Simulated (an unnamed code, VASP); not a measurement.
Two plane-wave programs on SnS2

Contents of INCAR:

```
PREC     = Accurate       # precision mode
ENCUT    = 500            # plane-wave cutoff, eV
EDIFF    = 1E-7           # SCF threshold, eV
ISMEAR   = 0              # smearing method
SIGMA    = 0.01           # smearing width, eV
LREAL    = F              # projectors in reciprocal space
LASPH    = T              # aspherical terms in the spheres
NELM     = 120            # most SCF steps
ALGO     = Normal         # electronic algorithm
ISIF     = 3              # what is computed and relaxed
LWAVE    = F              # write WAVECAR
LCHARG   = F              # write CHGCAR
GGA      = RP             # functional
IBRION   = 2              # ionic algorithm
NSW      = 80             # ionic steps
EDIFFG   = -0.02          # ionic threshold
GGA_COMPAT= F            
NELMIN   = 4
```

KPOINTS

```
regular mesh
0
Gamma
  12 12 4
```

The input POSCAR:

```
SnS2
1.0
    3.6390000000      0.0000000000      0.0000000000
   -1.8195000000      3.1514664444      0.0000000000
    0.0000000000      0.0000000000      5.8680000000
Sn S
1 2
Direct
    0.0000000000      0.0000000000      0.0000000000
    0.3333330000      0.6666670000      0.2500000000
    0.6666670000      0.3333330000      0.7500000000
```

Input for the unnamed code:

```yaml
crystal:
  lattice:
    - [3.639, 0.0, 0.0]
    - [-1.819499999999999, 3.151466444371572, 0.0]
    - [0.0, 0.0, 5.868]
  atoms:
    - { symbol: Sn, position: [0.0, 0.0, 0.0] }
    - { symbol: S, position: [0.33333299999999993, 0.6666669999999999, 0.25] }
    - { symbol: S, position: [0.666667, 0.333333, 0.7499999999999999] }
basis:
  ecutwfc: 650.0
kpoints:
  mp_grid:
    grid: [12, 12, 4]
hamiltonian:
  xc: rpbe
  dispersion: none
scf:
  occupations:
    method: fixed
relax:
  f_tol: 0.02
  cell: {}
```

Alike in both runs: task relaxation of cell and atoms; functional RPBE; k mesh 12 × 12 × 4; no spin polarisation.

|  | VASP | unnamed code |
| --- | --- | --- |
| version | VASP 6.6.1 | unnamed code |
| potentials or method | VASP PAW PBE potentials, release 64 (Sn_d, S), cutoff 500 eV | plane waves, PAW |
| occupations | gaussian, width 0.01 eV | fixed |
| valence electrons in the cell | 26 | 26 |

```tsv
	VASP	unnamed code	unnamed code less VASP
relaxed volume (Å³/atom)	29.60	31.18	+1.576
relaxed cell length with the largest relative difference (Å)	7.339	7.723	+0.3841
```

VASP's potentials were made for PBE, not for RPBE. One of these differences is far larger than is usual between the two programs; its cause wasn't traced. The unnamed code's warnings: structure snapped to symmetry.

Noted on VASP's run: the volume moved by over 15 %.
